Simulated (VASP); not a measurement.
Au: single point with LDA

Crystal: Au.

```
Au
1.0
     0.00000    2.02329    2.02329
     2.02329    0.00000    2.02329
     2.02329    2.02329    0.00000
Au
1
Cartesian
  0.0000 0.0000 0.0000
```

- Program: VASP 6.6.1
- Task: single point
- Functional: LDA
- Potentials or basis: VASP PAW LDA potentials, release 64 (Au)
- Cutoff: 500 eV
- k mesh: 21 × 21 × 21
- Occupations: fermi-dirac, width 0.05 eV
- Spin: no spin polarisation

```json
{
  "Pressure": "0.5 GPa",
  "Band gap on the k mesh": "zero (an odd number of electrons rules out a gap without spin polarisation)"
}
```

Levels at points of the mesh, in eV from the Fermi level:
| k point | band 3 | band 4 | band 5 | band 6 | band 7 | band 8 | band 9 | band 10 |
| --- | --- | --- | --- | --- | --- | --- | --- | --- |
| (0.00, 0.00, 0.00) | -4.92 | -4.92 | -3.30 | -3.30 | 14.40 | 18.51 | 18.51 | 18.51 |

Wall time 22 s on 1 thread of Intel Xeon 8481C (shared host), peak memory 0.17 GiB.

Caveat: spin-orbit coupling is left out, which moves the levels of the heavy elements.
